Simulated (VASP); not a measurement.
A run of VASP 6.6.1 is set up as follows.

The input INCAR:

```
PREC = Accurate
ENCUT = 500
EDIFF = 1E-6
ISMEAR = 0
SIGMA = 0.02
LREAL = F
LASPH = T
NELM = 120
ALGO = Normal
ISIF = 2
LWAVE = F
LCHARG = T
GGA = CA
LELF = T
LVHAR = T
NBANDS = 16
GGA_COMPAT = F
```

Contents of KPOINTS:

```
regular mesh
0
Gamma
  10 10 10
```

File POSCAR:

```
ZnS
1.0
    0.0000000000      2.6484239299      2.6484239299
    2.6484239299      0.0000000000      2.6484239299
    2.6484239299      2.6484239299      0.0000000000
Zn S
1 1
Direct
    0.0000000000      0.0000000000      0.0000000000
    0.7500000000      0.7500000000      0.7500000000
```

Potentials or basis: VASP PAW LDA potentials, release 64 (Zn, S).

Launch:

```bash
$ cat potpaw_LDA.64/Zn/POTCAR potpaw_LDA.64/S/POTCAR > POTCAR
$ mpirun -np 1 vasp_std > vasp.out
```

Question: What does it give for the pressure?

Answer: 0.2 GPa.

Question: Estimate the band gap on the k mesh.

Answer: 2.16 eV.

The LDA single point behind this (2 atoms in its input) took 13 s (wall time) on one MPI rank of Intel Xeon 8481C. The host was shared with other jobs, which can slow a run.
